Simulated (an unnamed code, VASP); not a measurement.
# Ge in VASP and in the unnamed code

The input INCAR:

```
PREC = Accurate
ENCUT = 520
EDIFF = 1E-6
ISMEAR = 0
SIGMA = 0.15
LREAL = False
LASPH = True
NELM = 100
ALGO = Normal
ISIF = 2
LWAVE = False
LCHARG = False
GGA = PS
NBANDS = 21
```

File KPOINTS:

```
Automatic mesh
0
Gamma
  20 20 20
```

Contents of POSCAR:

```
Ge
1.0
   -2.4958980000      2.6508630000      1.4153927950
    2.4958980000     -2.6508630000      1.4153927950
    2.4958980000      2.6508630000     -1.4153927950
Ge
2
Direct
    0.1859430000      0.9359430000      0.2500000000
    0.8140570000      0.0640570000      0.7500000000
```

Input for the unnamed code:

```yaml
crystal:
  lattice:
    - [-2.495898, 2.650863, 1.415392795]
    - [2.495898, -2.650863, 1.415392795]
    - [2.495898, 2.650863, -1.415392795]
  atoms:
    - { symbol: Ge, position: [0.185943, 0.935943, 0.25] }
    - { symbol: Ge, position: [0.814057, 0.064057, 0.75] }
basis:
  ecutwfc: 420
kpoints:
  mp_grid: { grid: [20, 20, 20] }
hamiltonian:
  xc: pbesol
scf:
  occupations: { method: gaussian, width: 0.15 }
output:
  forces: true
  stress: true
  eigenvalues: true
```

Change from the starting cell: strain +0.000 along x and y, -0.015 along z, atoms carried along.

Alike in both runs: task single point; functional PBEsol; k mesh 20 × 20 × 20; occupations gaussian, width 0.15 eV; no spin polarisation.

```csv
,VASP,unnamed code
version,VASP 6.6.1,unnamed code
potentials or method,"VASP PAW PBE potentials, release 64 (Ge_d)","scalar-relativistic, plane waves, PAW"
plane-wave cutoff (eV),520,420
valence electrons in the cell,28,28
```

VASP gave:

* gap on the k mesh at the Fermi level (eV): none
* pressure (GPa): -1.6
* traceless stress, the component that is largest in VASP (GPa): -1.28
* rms of the force components (eV/Å): 0.027

Problem. Which values does the unnamed code return?

Solution. gap on the k mesh at the Fermi level (eV): none; pressure (GPa): -1.5; traceless stress, the component that is largest in VASP (GPa): -1.25; rms of the force components (eV/Å): 0.027.

VASP's potentials were made for PBE, not for PBEsol. Atom by atom the forces differ by 0.000 eV/Å (rms over components). A gap of «none» marks a metal or a gap that the smearing closes.

Cost of the runs:

- unnamed code: 17 s of wall time on 1 thread of an Intel Xeon 6975P-C (Granite Rapids), started by `dft run input.yaml --threads 1 --pin off --max-ram 2560MiB --backend cpu --events-out ev --progress --plain --runs-dir out`.

Each time is that of a single run on a host shared with other jobs, which can slow it. A run may also have computed things that aren't shown. The unnamed code was a development build. These times show the scale of the cost.
